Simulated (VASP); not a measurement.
Write the native input for VASP 6.6.1 that does the following.

```
Task                   : electric field gradients
Functional             : r2SCAN
Potentials or basis    : VASP PAW PBE potentials, release 64 (K_sv, Al, H, O, F)
Cutoff                 : 520 eV
k mesh                 : 4 × 4 × 3
Occupations            : fermi-dirac, width 0.02 eV
Spin                   : no spin polarisation
Dipole correction      : no
Further INCAR settings : LREAL = Auto; ALGO = Normal; EDIFF = 1e-08; NBANDS = 81
```

The system is K2AlH2OF5.

```
K Al H O F
1.0
     4.71222   -4.05301    0.00000
     4.71222    4.05301    0.00000
     0.00000    0.00000    7.60904
K Al H O F
4 2 4 2 10
Direct
  0.50283 0.07615 0.25000
  0.49717 0.92385 0.75000
  0.92385 0.49717 0.25000
  0.07615 0.50283 0.75000
  0.00000 0.00000 0.50000
  0.00000 0.00000 0.00000
  0.39202 0.60798 0.14808
  0.60798 0.39202 0.64807
  0.60798 0.39202 0.85193
  0.39202 0.60798 0.35192
  0.46713 0.53287 0.25000
  0.53287 0.46713 0.75000
  0.00556 0.99444 0.75000
  0.99444 0.00556 0.25000
  0.80900 0.80900 0.00000
  0.19100 0.19100 0.50000
  0.19100 0.19100 0.00000
  0.80900 0.80900 0.50000
  0.22413 0.77587 0.00229
  0.77587 0.22413 0.50229
  0.77587 0.22413 0.99771
  0.22413 0.77587 0.49771
```

One way to write it, as run:

POSCAR

```
K2AlH2OF5
1.0
    4.7122240000     -4.0530090000      0.0000000000
    4.7122240000      4.0530090000      0.0000000000
    0.0000000000      0.0000000000      7.6090360000
K Al H O F
4 2 4 2 10
Direct
    0.5028280000      0.0761450000      0.2500000000
    0.4971720000      0.9238550000      0.7500000000
    0.9238550000      0.4971720000      0.2500000000
    0.0761450000      0.5028280000      0.7500000000
    0.0000000000      0.0000000000      0.5000000000
    0.0000000000      0.0000000000      0.0000000000
    0.3920170000      0.6079830000      0.1480750000
    0.6079830000      0.3920170000      0.6480750000
    0.6079830000      0.3920170000      0.8519250000
    0.3920170000      0.6079830000      0.3519250000
    0.4671270000      0.5328730000      0.2500000000
    0.5328730000      0.4671270000      0.7500000000
    0.0055640000      0.9944360000      0.7500000000
    0.9944360000      0.0055640000      0.2500000000
    0.8089990000      0.8089990000      0.0000000000
    0.1910010000      0.1910010000      0.5000000000
    0.1910010000      0.1910010000      0.0000000000
    0.8089990000      0.8089990000      0.5000000000
    0.2241340000      0.7758660000      0.0022860000
    0.7758660000      0.2241340000      0.5022860000
    0.7758660000      0.2241340000      0.9977140000
    0.2241340000      0.7758660000      0.4977140000
```

INCAR.step1

```
SYSTEM = K2AlH2OF5
PREC     = Accurate       ! precision mode
ENCUT    = 520            ! plane-wave cutoff, eV
ISMEAR   = -1             ! smearing method
SIGMA    = 0.02           ! smearing width, eV
LREAL    = Auto         
LASPH    = .TRUE.         ! aspherical terms in the spheres
NELM     = 100            ! most SCF steps
NBANDS   = 81             ! bands
GGA      = PE             ! functional
ALGO     = Normal         ! electronic algorithm
EDIFF    = 1E-4           ! SCF threshold, eV
LWAVE    = .TRUE.         ! write WAVECAR
LCHARG   = .FALSE.        ! write CHGCAR
```

INCAR.step2

```
SYSTEM = K2AlH2OF5
PREC     = Accurate       ! precision mode
ENCUT    = 520            ! plane-wave cutoff, eV
EDIFF    = 1E-8           ! SCF threshold, eV
ISMEAR   = -1             ! smearing method
SIGMA    = 0.02           ! smearing width, eV
LREAL    = Auto         
LASPH    = .TRUE.         ! aspherical terms in the spheres
NELM     = 100            ! most SCF steps
ALGO     = Normal         ! electronic algorithm
ISIF     = 2              ! what is computed and relaxed
LWAVE    = .FALSE.        ! write WAVECAR
LCHARG   = .FALSE.        ! write CHGCAR
METAGGA  = R2SCAN         ! meta-GGA
LMIXTAU  = .TRUE.       
LEFG     = .TRUE.       
NBANDS   = 81             ! bands
ISTART   = 1
```

KPOINTS

```
regular mesh
0
G
  4 4 3
  0 0 0
```

Potentials or basis: VASP PAW PBE potentials, release 64 (K_sv, Al, H, O, F).

Command:

```bash
$ cat potpaw_PBE.64/K_sv/POTCAR potpaw_PBE.64/Al/POTCAR potpaw_PBE.64/H/POTCAR potpaw_PBE.64/O/POTCAR potpaw_PBE.64/F/POTCAR > POTCAR
$ cp INCAR.step1 INCAR
$ mpirun -np 1 vasp_std > vasp.out
$ cp INCAR.step2 INCAR
$ mpirun -np 1 vasp_std > vasp.out
```

It gave:

```yaml
Pressure: -3.4 GPa
Largest_force: 0.531 eV/Å
Band_gap_on_the_k_mesh: 6.75 eV
Largest_electric_field_gradient_by_atom: K +4.1; Al +29.4; H +34.1; O -133.5; F +107.7, +59.4, +67.0 (each value once) V/Å²
```

Caveat: the cell stands under tension; without QUAD_EFG the Cq values of the log hold for a quadrupole moment of 1 mb, not for the nuclei; the PAW data sets were made with another functional, which shifts forces and pressure a little.

It took 36 min on 1 thread of Intel(R) Xeon(R) Platinum 8488C (Sapphire Rapids), on a shared host, peak memory 0.53 GiB.
